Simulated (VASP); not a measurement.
GaN, 2 atoms in the cell. The cell holds a slab with vacuum, 2 atoms: a = 3.154 Å, b = 3.154 Å, c = 18.600 Å, α = 90.00°, β = 90.00°, γ = 120.00°. 

```yaml
Program: VASP 6.6.1
Task: single point
Functional: PBE
Potentials_or_basis: VASP PAW PBE potentials, release 64 (Ga_d, N)
Cutoff: 520 eV
k_mesh: 12 × 12 × 1
Occupations: gaussian, width 0.04 eV
Spin: no spin polarisation
Dipole_correction: yes
Further_INCAR_settings: ALGO = Normal; EDIFF = 1e-06; NBANDS = 16; NELMDL = -8
```

Potentials or basis: VASP PAW PBE potentials, release 64 (Ga_d, N).

Command:

```console
$ cat potpaw_PBE.64/Ga_d/POTCAR potpaw_PBE.64/N/POTCAR > POTCAR
$ mpirun -np 1 vasp_std > vasp.out
```

Hardware: 1 thread of Intel Xeon 8481C, on a shared host.

**Question.** Estimate the wall time of this run.

**Answer.** It took 91 s on 1 thread of Intel Xeon 8481C, on a shared host, peak memory 0.27 GiB. Counts: scf iterations 32, k points 19.
